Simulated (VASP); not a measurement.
# Li2AlO in VASP: notebook, part 2 of 2

VASP 6.6.1. The steps go on from the part before.

**3. Single point, PBE**

This run uses another cell than the first one, of 12.38 Å³/atom.

Contents of INCAR:

```
SYSTEM = Li2AlO
PREC = Accurate
ENCUT = 750
EDIFF = 1E-6
ISMEAR = 0
SIGMA = 0.2
LREAL = .FALSE.
LASPH = .TRUE.
NELM = 120
ALGO = Normal
ISIF = 2
LWAVE = .FALSE.
LCHARG = .FALSE.
GGA = PE
NBANDS = 25
GGA_COMPAT = .FALSE.
```

Contents of KPOINTS:

```
regular mesh
0
G
  3 5 3
  0 0 0
```

Contents of POSCAR:

```
Li2AlO
1.0
    6.3629229861      0.0000000000      0.9725031007
    0.0000000000      2.9912026383      0.0000000000
   -0.8377021356      0.0000000000      5.0774654549
Li Al O
4 2 2
Direct
    0.6133911491      1.0000176951      0.8348588232
    0.3866088509      0.5000176951      0.6651411768
    0.3866088509     -0.0000176951      0.1651411768
    0.6133911491      0.4999823049      0.3348588232
    0.0000000000      0.0000000000      0.5000000000
    0.0000000000      0.5000000000      0.0000000000
    0.5000000000      0.0000000000      0.5000000000
    0.5000000000      0.5000000000      0.0000000000
```

Potentials or basis: VASP PAW PBE potentials, release 64 (Li_sv, Al, O).

On the command line:

```
$ cat potpaw_PBE.64/Li_sv/POTCAR potpaw_PBE.64/Al/POTCAR potpaw_PBE.64/O/POTCAR > POTCAR
$ mpirun -np 1 vasp_std > vasp.out
```

OUTCAR:

```text
SYSTEM = Li2AlO
   PREC = Accurate
   ENCUT = 750
   EDIFF = 1E-6
   ISMEAR = 0
   LREAL = .FALSE.
   LASPH = .TRUE.
   NELM = 120
   ISIF = 2
   GGA = PE

 ion  position               nearest neighbor table
   1  0.613  0.000  0.835-   7 1.86   8 1.87   8 1.87   3 2.25   2 2.26   2 2.26
   2  0.387  0.500  0.665-   8 1.86   7 1.87   7 1.87   4 2.25   1 2.26   1 2.26
   3  0.387  1.000  0.165-   7 1.86   8 1.87   8 1.87   1 2.25   4 2.26   4 2.26
   4  0.613  0.500  0.335-   8 1.86   7 1.87   7 1.87   2 2.25   3 2.26   3 2.26
   5  0.000  0.000  0.500-   6 2.98   6 2.98   6 2.98   6 2.98
   6  0.000  0.500  0.000-   5 2.98   5 2.98   5 2.98   5 2.98
   7  0.500  0.000  0.500-   1 1.86   3 1.86   2 1.87   4 1.87   2 1.87   4 1.87
   8  0.500  0.500  0.000-   2 1.86   4 1.86   3 1.87   1 1.87   1 1.87   3 1.87

  LATTYP: Found a simple monoclinic cell.
 ALAT       =     5.1461053539
 B/A-ratio  =     0.5812556162
 C/A-ratio  =     1.2508123620
 COS(beta)  =    -0.0118457068

  Lattice vectors:

 A1 = (  -0.8377021356,   0.0000000000,   5.0774654549)
 A2 = (   0.0000000000,  -2.9912026383,   0.0000000000)
[... 187 lines left out ...]

 k-point     1 :       0.0000    0.0000    0.0000
  band No.  band energies     occupation
      1     -40.3354      2.00000
      2     -40.2344      2.00000
      3     -40.1682      2.00000
      4     -40.1210      2.00000
      5     -13.1638      2.00000
      6     -12.8945      2.00000
[... 409 lines left out ...]
     24      11.1380      0.00000
     25      12.3765      0.00000

------------------------ aborting loop because EDIFF is reached ----------------------------------------

  FORCE on cell =-STRESS in cart. coord.  units (eV):
  Direction    XX          YY          ZZ          XY          YZ          ZX
  --------------------------------------------------------------------------------------
  -------------------------------------------------------------------------------------
  Total        0.0781725      0.4547002      0.3261711      0.0000000      0.0000000      0.2111029
  in kB        1.2641534      7.3531063      5.2746194      0.0000000      0.0000000      3.4138148
  external PRESSURE =       4.6306264 kB  Pullay stress =       0.0000000 kB

 VOLUME and BASIS-vectors are now :
 -----------------------------------------------------------------------------
  energy-cutoff  :      750.00
  volume of cell :       99.08
      direct lattice vectors                 reciprocal lattice vectors
     6.362922986  0.000000000  0.972503101     0.153294982  0.000000000  0.025291267
     0.000000000  2.991202638  0.000000000     0.000000000  0.334313693  0.000000000
    -0.837702136  0.000000000  5.077465455    -0.029361075  0.000000000  0.192104540

 POSITION                                       TOTAL-FORCE (eV/Angst)
 -----------------------------------------------------------------------------------
      3.20360      0.00005      4.83549         0.029968     -0.000258      0.010712
      1.90277      1.49565      3.75321        -0.029968     -0.000258     -0.010712
      2.32162      2.99115      1.21448        -0.029968      0.000258     -0.010712
      3.62245      1.49555      2.29676         0.029968      0.000258      0.010712
     -0.41885      0.00000      2.53873         0.000000      0.000000     -0.000000
      0.00000      1.49560      0.00000         0.000000      0.000000      0.000000
      2.76261      0.00000      3.02498         0.000000      0.000000      0.000000
      3.18146      1.49560      0.48625         0.000000      0.000000      0.000000
 -----------------------------------------------------------------------------------
    total drift:                               -0.000000      0.000000      0.000000

  FREE ENERGIE OF THE ION-ELECTRON SYSTEM (eV)
  ---------------------------------------------------
  free  energy   TOTEN  =       -33.9199194365 eV

  energy  without entropy=      -33.8926379544  energy(sigma->0) =      -33.90627870
```

OSZICAR:

```text
N       E                     dE             d eps       ncg     rms          rms(c)
DAV:   1     0.224845103891E+03    0.22485E+03   -0.16261E+04   750   0.156E+03
DAV:   2    -0.127428041774E+02   -0.23759E+03   -0.21964E+03   891   0.353E+02
DAV:   3    -0.397922263941E+02   -0.27049E+02   -0.26786E+02  1157   0.930E+01
DAV:   4    -0.437811040296E+02   -0.39889E+01   -0.39705E+01  1212   0.276E+01
DAV:   5    -0.438843173148E+02   -0.10321E+00   -0.10320E+00  1060   0.526E+00    0.136E+01
DAV:   6    -0.349883929138E+02    0.88959E+01   -0.24398E+01   876   0.252E+01    0.478E+00
DAV:   7    -0.344092996689E+02    0.57909E+00   -0.29496E+00  1156   0.745E+00    0.355E+00
DAV:   8    -0.339817668967E+02    0.42753E+00   -0.19878E+00   945   0.768E+00    0.180E+00
DAV:   9    -0.339403925071E+02    0.41374E-01   -0.69809E-01   971   0.408E+00    0.997E-01
DAV:  10    -0.339197974165E+02    0.20595E-01   -0.13667E-01   912   0.177E+00    0.315E-01
DAV:  11    -0.339263776823E+02   -0.65803E-02   -0.33516E-02   892   0.888E-01    0.499E-01
DAV:  12    -0.339198734623E+02    0.65042E-02   -0.28119E-02   915   0.762E-01    0.549E-02
DAV:  13    -0.339199209284E+02   -0.47466E-04   -0.11075E-03   884   0.183E-01    0.197E-02
DAV:  14    -0.339199300066E+02   -0.90782E-05   -0.17703E-04  1226   0.632E-02    0.249E-02
DAV:  15    -0.339199202992E+02    0.97073E-05   -0.33384E-05   948   0.276E-02    0.764E-03
DAV:  16    -0.339199194365E+02    0.86272E-06   -0.46362E-06   814   0.998E-03
   1 F= -.33919919E+02 E0= -.33906279E+02  d E =-.272815E-01
```

It took 51 s on 1 thread of Intel Xeon 8481C, shared host; peak memory 0.28 GiB.

Results:

* Free energy: -33.9199 eV
* Pressure: 0.5 GPa
* Largest force: 0.032 eV/Å
* Band gap on the k mesh: zero (bands 15 and 16 overlap by 1.67 eV)

Forces in eV/Å, atoms in the order of the input:
```
Li   0.030  0.000  0.011
Li  -0.030  0.000 -0.011
Li  -0.030  0.000 -0.011
Li   0.030  0.000  0.011
Al   0.000  0.000  0.000
Al   0.000  0.000  0.000
O    0.000  0.000  0.000
O    0.000  0.000  0.000
```

Levels at points of the mesh, in eV from the Fermi level:
| k point | band 11 | band 12 | band 13 | band 14 | band 15 | band 16 | band 17 | band 18 | band 19 | band 20 |
| --- | --- | --- | --- | --- | --- | --- | --- | --- | --- | --- |
| (0.00, 0.00, 0.00) | -2.48 | -2.20 | -1.86 | -0.94 | -0.92 | 0.20 | 3.08 | 3.58 | 4.36 | 6.92 |

Caveat: the k points lie up to 0.42 Å⁻¹ apart, too coarse for converged energies and pressures of a metal.

**4. Single point, PBE**

Contents of INCAR:

```
SYSTEM = Li2AlO
  ALGO = Normal
  EDIFF = 1E-6
  ENCUT = 750
  GGA = PE
  GGA_COMPAT = .False.
  ISIF = 2
  ISMEAR = 0
  LASPH = .True.
  LCHARG = .False.
  LREAL = .False.
  LWAVE = .False.
  NBANDS = 16
  NELM = 120
  PREC = Accurate
  SIGMA = 0.2
```

Contents of KPOINTS:

```
k-points
0
Gamma
  7 7 4
  0 0 0
```

Contents of POSCAR:

```
Li2AlO
1.0
    2.9701904469      0.0000000000      0.0000000000
   -1.4850952235      2.5722603811      0.0000000000
    0.0000000000      0.0000000000      6.5897592858
Li Al O
2 1 1
Direct
    0.6666666667      0.3333333333      0.8891353422
    0.3333333333      0.6666666667      0.1108646578
    0.0000000000      0.0000000000      0.5000000000
    0.0000000000      0.0000000000      0.0000000000
```

On the command line:

```
$ cat potpaw_PBE.64/Li_sv/POTCAR potpaw_PBE.64/Al/POTCAR potpaw_PBE.64/O/POTCAR > POTCAR
$ mpirun -np 1 vasp_std > vasp.out
```

It took 36 s on 1 thread of Intel Xeon (Emerald Rapids), shared host; peak memory 0.21 GiB.

It converged, with:

- Free energy: -16.9078 eV
- Pressure: 0.6 GPa
- Largest force: 0.076 eV/Å
- Band gap on the k mesh: zero (an odd number of electrons rules out a gap without spin polarisation)

Forces on the atoms (eV/Å):
```
Li   0.000  0.000 -0.076
Li   0.000  0.000  0.076
Al   0.000  0.000  0.000
O    0.000  0.000  0.000
```

Stress tensor (GPa, compression positive):
```
0.75 0.00 0.00
0.00 0.75 0.00
0.00 0.00 0.30
```

Levels at points of the mesh, in eV from the Fermi level:
```csv
k point,band 6,band 7,band 8,band 9,band 10,band 11
"(0.00, 0.00, 0.00)",-0.83,-0.83,-0.02,3.96,9.86,11.04
"(0.00, 0.00, 0.50)",-2.28,-0.83,-0.83,5.59,8.78,11.35
```

**5. Summary**

| cell | k mesh | gap on the mesh (eV) | pressure (GPa) | largest force (eV/Å) |
| --- | --- | --- | --- | --- |
| a = 3.046, b = 3.046, c = 12.226 Å, angles 90.0, 90.0, 120.0°, 8 atoms, atomic positions A | 6 × 6 × 2 | none | 0.0 | 0.04 |
| a = 6.437, b = 2.991, c = 5.146 Å, angles 90.0, 90.7, 90.0°, 8 atoms, atomic positions B | 3 × 5 × 3 | none | 0.5 | 0.03 |
| a = 2.970, b = 2.970, c = 6.590 Å, angles 90.0, 90.0, 120.0°, 4 atoms, atomic positions C | 7 × 7 × 4 | none | 0.6 | 0.08 |

Alike in all rows: task single point; level PBE; potentials or basis VASP PAW PBE potentials, release 64 (Li_sv, Al, O); no spin polarisation; cutoff (eV) 750; smearing gaussian 0.2 eV.

Caveats: some runs use coarse meshes.

Absolute energies hang on the potentials; compare differences alone.
